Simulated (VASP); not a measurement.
# Rb2FeCl6F (Fm-3m) in VASP: settings compared, part 2 of 2

VASP 6.6.1. The steps go on from the part before.

## Step 3: Single point, RPBE

INCAR reads:

```
PREC     = Accurate       # precision mode
ENCUT    = 520            # plane-wave cutoff, eV
EDIFF    = 1E-7           # SCF threshold, eV
ISMEAR   = -5             # smearing method
SIGMA    = 0.1            # smearing width, eV
LREAL    = F              # projectors in reciprocal space
LASPH    = T              # aspherical terms in the spheres
NELM     = 100            # most SCF steps
ALGO     = Normal         # electronic algorithm
ISIF     = 2              # what is computed and relaxed
LWAVE    = F              # write WAVECAR
LCHARG   = F              # write CHGCAR
GGA      = RP             # functional
NBANDS   = 48             # bands
```

KPOINTS reads:

```
Automatic mesh
0
Gamma
  3 3 3
```

POSCAR reads:

```
Rb2FeCl6F
1.0
    0.0000000000      4.8105080000      4.8105080000
    4.8105080000      0.0000000000      4.8105080000
    4.8105080000      4.8105080000      0.0000000000
Fe Cl Rb F
1 6 2 1
Direct
    0.0000000000      0.0000000000      0.0000000000
    0.7843000000      0.2157000000      0.2157000000
    0.2157000000      0.7843000000      0.2157000000
    0.2157000000      0.7843000000      0.7843000000
    0.7843000000      0.2157000000      0.7843000000
    0.2157000000      0.2157000000      0.7843000000
    0.7843000000      0.7843000000      0.2157000000
    0.2500000000      0.2500000000      0.2500000000
    0.7500000000      0.7500000000      0.7500000000
    0.5000000000      0.5000000000      0.5000000000
```

Potentials or basis: VASP PAW PBE potentials, release 64 (Fe, Cl, Rb_sv, F).

On the command line:

```bash
> cat potpaw_PBE.64/Fe/POTCAR potpaw_PBE.64/Cl/POTCAR potpaw_PBE.64/Rb_sv/POTCAR potpaw_PBE.64/F/POTCAR > POTCAR
> mpirun -np 1 vasp_std > vasp.out
```

OUTCAR:

```text
PREC = Accurate
   ENCUT = 520
   EDIFF = 1E-7
   ISMEAR = -5
   LREAL = F
   LASPH = T
   NELM = 100
   ISIF = 2
   GGA = RP

 ion  position               nearest neighbor table
   1  0.000  0.000  0.000-   2 2.08   3 2.08   4 2.08   5 2.08   6 2.08   7 2.08   9 4.17   9 4.17
                             8 4.17   9 4.17   8 4.17   8 4.17   9 4.17   8 4.17
   2  0.784  0.216  0.216-   1 2.08   9 3.42   9 3.42   8 3.42   8 3.42
   3  0.216  0.784  0.216-   1 2.08   9 3.42   9 3.42   8 3.42   8 3.42
   4  0.216  0.784  0.784-   1 2.08   9 3.42   9 3.42   8 3.42   8 3.42
   5  0.784  0.216  0.784-   1 2.08   9 3.42   9 3.42   8 3.42   8 3.42
   6  0.216  0.216  0.784-   1 2.08   9 3.42   9 3.42   8 3.42   8 3.42
   7  0.784  0.784  0.216-   1 2.08   9 3.42   9 3.42   8 3.42   8 3.42
   8  0.250  0.250  0.250-   7 3.42   7 3.42   6 3.42   6 3.42   4 3.42   5 3.42   4 3.42   5 3.42
                             2 3.42   2 3.42   3 3.42   3 3.42   1 4.17   1 4.17   1 4.17   1 4.17
   9  0.750  0.750  0.750-   7 3.42   7 3.42   6 3.42   6 3.42   3 3.42   5 3.42   2 3.42   5 3.42
                             4 3.42   3 3.42   4 3.42   2 3.42   1 4.17   1 4.17   1 4.17   1 4.17
  10  0.500  0.500  0.500-

  LATTYP: Found a face centered cubic cell.
 ALAT       =     9.6210160000

  Lattice vectors:

 A1 = (   0.0000000000,   4.8105080000,   4.8105080000)
 A2 = (   4.8105080000,   0.0000000000,   4.8105080000)
 A3 = (   4.8105080000,   4.8105080000,   0.0000000000)

Analysis of symmetry for initial positions (statically):
=====================================================================
 Subroutine PRICEL returns:
 Original cell was already a primitive cell.

 Routine SETGRP: Setting up the symmetry group for a
 face centered cubic supercell.

 Subroutine GETGRP returns: Found 48 space group operations
 (whereof 48 operations were pure point group operations)
 out of a pool of 48 trial point group operations.

The static configuration has the point symmetry O_h .

Analysis of symmetry for dynamics (positions and initial velocities):
[... 136 lines left out ...]
   IVDW    =     0    specifies the selected vdW correction
   LEPSILON=     F    determine dielectric tensor
   LRPA    =     F    only Hartree local field effects (RPA)
 non-spin polarized calculation
 Fermi weights with tetrahedron method with Bloechl corrections
  energy-cutoff  :      520.00
  volume of cell :      222.64
 maximum number of plane-waves:      6014
 NGX is ok and might be reduce to    50
   NGX = 25   NGY = 25   NGZ = 25

 number of electron      74.9999993 magnetization

 Free energy of the ion-electron system (eV)
  ---------------------------------------------------
  ext. energy  EPLUGINS =         0.00000000
  ---------------------------------------------------
  free energy    TOTEN  =       -28.34125431 eV

  energy without entropy =      -28.34125431  energy(sigma->0) =      -28.34125431

 E-fermi :   0.8450     XC(G=0):  -8.5908

 val. band max:        0.8351810025   @ k =  -0.3333   0.3333   0.0000
 cond. band min:       0.8850812010   @ k =  -0.3333   0.3333   0.0000
 fundamental gap:      0.0499001984
 Fermi energy:         0.8449845281

 k-point     1 :       0.0000    0.0000    0.0000
  band No.  band energies     occupation
      1     -23.7243      2.00000
      2     -23.7131      2.00000
      3     -18.6338      2.00000
      4     -14.4030      2.00000
      5     -13.1124      2.00000
      6     -13.1124      2.00000
[... 193 lines left out ...]
     47       9.6932      0.00000
     48       9.6985      0.00000

------------------------ aborting loop because EDIFF is reached ----------------------------------------

  FORCE on cell =-STRESS in cart. coord.  units (eV):
  Direction    XX          YY          ZZ          XY          YZ          ZX
  --------------------------------------------------------------------------------------
  -------------------------------------------------------------------------------------
  Total       18.9335300     18.9335300     18.9335300     -0.0000000      0.0000000     -0.0000000
  in kB      136.2508923    136.2508923    136.2508923     -0.0000000      0.0000000     -0.0000000
  external PRESSURE =     136.2508923 kB  Pullay stress =       0.0000000 kB

 VOLUME and BASIS-vectors are now :
 -----------------------------------------------------------------------------
  energy-cutoff  :      520.00
  volume of cell :      222.64
      direct lattice vectors                 reciprocal lattice vectors
     0.000000000  4.810508000  4.810508000    -0.103939127  0.103939127  0.103939127
     4.810508000  0.000000000  4.810508000     0.103939127 -0.103939127  0.103939127
     4.810508000  4.810508000  0.000000000     0.103939127  0.103939127 -0.103939127

 POSITION                                       TOTAL-FORCE (eV/Angst)
 -----------------------------------------------------------------------------------
      0.00000      0.00000      0.00000        -0.000000     -0.000000      0.000000
      2.07525      4.81051      4.81051         3.218130     -0.000000      0.000000
      4.81051      2.07525      4.81051        -0.000000      3.218130      0.000000
      7.54576      4.81051      4.81051        -3.218130     -0.000000      0.000000
      4.81051      7.54576      4.81051        -0.000000     -3.218130      0.000000
      4.81051      4.81051      2.07525        -0.000000     -0.000000      3.218130
      4.81051      4.81051      7.54576        -0.000000     -0.000000     -3.218130
      2.40525      2.40525      2.40525         0.000000     -0.000000      0.000000
      7.21576      7.21576      7.21576         0.000000     -0.000000      0.000000
      4.81051      4.81051      4.81051        -0.000000     -0.000000      0.000000
 -----------------------------------------------------------------------------------
    total drift:                                0.000000     -0.000000     -0.000000

  FREE ENERGIE OF THE ION-ELECTRON SYSTEM (eV)
  ---------------------------------------------------
  free  energy   TOTEN  =       -28.3412543145 eV

  energy  without entropy=      -28.3412543145  energy(sigma->0) =      -28.34125431
```

stdout:

```text
POSCAR found type information on POSCAR FeClRbF
 POSCAR found :  4 types and      10 ions
 scaLAPACK will be used
 -----------------------------------------------------------------------------
|                                                                             |
[... 23 lines left out ...]
|     occupations, so forces and stress will be inaccurate. We suggest        |
|     using a different smearing scheme ISMEAR = 1 or 2 for metals in         |
|     relaxations.                                                            |
|                                                                             |
 -----------------------------------------------------------------------------
```

Run time: 1.9 min. Hardware: 1 thread of Intel Xeon 6975P-C (Granite Rapids), shared host; peak memory 0.39 GiB.

What came out:

```yaml
Free_energy: -28.3413 eV
Pressure: 13.6 GPa
Largest_force: 3.218 eV/Å
Band_gap_on_the_k_mesh: zero (an odd number of electrons rules out a gap without spin polarisation)
```

Forces in eV/Å, atoms in the order of the input:
```
Fe   0.000  0.000  0.000
Cl   3.218  0.000  0.000
Cl   0.000  3.218  0.000
Cl  -3.218  0.000  0.000
Cl   0.000 -3.218  0.000
Cl   0.000  0.000  3.218
Cl   0.000  0.000 -3.218
Rb   0.000  0.000  0.000
Rb   0.000  0.000  0.000
F    0.000  0.000  0.000
```

Caveat: the k points lie up to 0.38 Å⁻¹ apart, too coarse for converged energies and pressures of a metal; the PAW data sets were made with another functional, which shifts forces and pressure a little; an odd number of electrons without spin polarisation forces a metal; a magnetic or distorted state may lie lower; the run has no spin polarisation; semilocal functionals often make such compounds metallic where correlation or magnetic order opens a gap, which also shifts bond lengths; tetrahedron occupations give inexact forces and stress in metals. Spin polarisation is off, so any magnetic state and its effect on volume and gap are missing.

## Step 4: Single point, PBE, collinear spin, ferromagnetic start

INCAR reads:

```
SYSTEM = Rb2FeCl6F
PREC = Accurate ; ENCUT = 520
EDIFF = 1E-6 ; ISMEAR = -1
SIGMA = 0.0145 ; LREAL = .False.
LASPH = .True. ; NELM = 150
ALGO = Normal ; ISIF = 2
LWAVE = .False. ; LCHARG = .True.
ISPIN = 2 ; MAGMOM = 2.34 0.05 0.05 0.05 0.05 0.05 0.05 0.01 0.01 0.16
LORBIT = 11 ; LMAXMIX = 4
GGA = PE ; LELF = .True.
LVHAR = .True. ; NBANDS = 52
```

KPOINTS reads:

```
regular mesh
0
Gamma
  3 3 3
  0 0 0
```

POSCAR is that of step 3.

On the command line:

```bash
> cat potpaw_PBE.64/Fe/POTCAR potpaw_PBE.64/Cl/POTCAR potpaw_PBE.64/Rb_sv/POTCAR potpaw_PBE.64/F/POTCAR > POTCAR
> mpirun -np 1 vasp_std > vasp.out
```

It took 2.6 min on 1 thread of Intel Xeon 6975P-C (Granite Rapids), shared host; peak memory 0.54 GiB.

It converged, with:

```yaml
Free_energy: -32.4254 eV
Pressure: 11.9 GPa
Largest_force: 3.326 eV/Å
Net_moment: 2.55 μB per cell
Site_moments: Fe +2.24; Cl +0.04; Rb +0.01; F -0.21 μB
Valence_electrons_inside_the_program's_atomic_spheres: Fe 7.76; Cl 5.15; Rb 7.31; F 5.96
```

Forces in eV/Å, atoms in the order of the input:
```
Fe   0.000  0.000  0.000
Cl   3.326  0.000  0.000
Cl   0.000  3.326  0.000
Cl  -3.326  0.000  0.000
Cl   0.000 -3.326  0.000
Cl   0.000  0.000  3.326
Cl   0.000  0.000 -3.326
Rb   0.000  0.000  0.000
Rb   0.000  0.000  0.000
F    0.000  0.000  0.000
```

Levels at points of the mesh, in eV from the Fermi level:
Spin up:
| k point | band 37 | band 38 | band 39 | band 40 | band 41 | band 42 |
| --- | --- | --- | --- | --- | --- | --- |
| (0.00, 0.00, 0.00) | -0.16 | -0.16 | -0.16 | 1.87 | 1.87 | 5.54 |
Spin down:
```tsv
k point	band 32	band 33	band 34	band 35	band 36	band 37	band 38	band 39	band 40	band 41
(0.00, 0.00, 0.00)	-0.40	-0.40	-0.40	-0.40	-0.40	0.05	0.05	0.05	2.64	2.64
```

Caveat: the k points lie up to 0.38 Å⁻¹ apart; a cell with one magnetic atom can't hold antiferromagnetic order, which such compounds often take; semilocal functionals often make such compounds metallic where correlation or magnetic order opens a gap, which also shifts bond lengths; forces of over 1 eV/Å act on the atoms, so gaps and moduli don't describe the material at rest. With open d or f shells a metallic result of PBE can be an artefact of self-interaction; +U or a hybrid may open a gap.

## Step 5: The runs side by side

| level | spin | smearing | gap on the mesh (eV) | pressure (GPa) | largest force (eV/Å) |
| --- | --- | --- | --- | --- | --- |
| PBE | off | fermi-dirac 0.0145 eV | none | 11.0 | 3.12 |
| RPBE | off | tetrahedron | none | 13.6 | 3.22 |
| PBE | collinear, ferromagnetic start | fermi-dirac 0.0145 eV | none | 11.9 | 3.33 |

Alike in all rows: task single point; potentials or basis VASP PAW PBE potentials, release 64 (Fe, Cl, Rb_sv, F); cell as given; k mesh 3 × 3 × 3; cutoff (eV) 520.

Caveats: all runs use coarse meshes; semilocal functionals often make such compounds metallic where correlation or magnetic order opens a gap, which also shifts bond lengths; an odd number of electrons without spin polarisation forces a metal (at least some runs); a magnetic or distorted state may lie lower (at least some runs); the PAW data sets were made with another functional, which shifts forces and pressure a little (at least some runs); tetrahedron occupations give inexact forces and stress in metals (at least some runs); a cell with one magnetic atom can't hold antiferromagnetic order, which such compounds often take (at least some runs); forces of over 1 eV/Å act on the atoms, so gaps and moduli don't describe the material at rest (at least some runs).

Absolute energies hang on the potentials; compare differences alone.
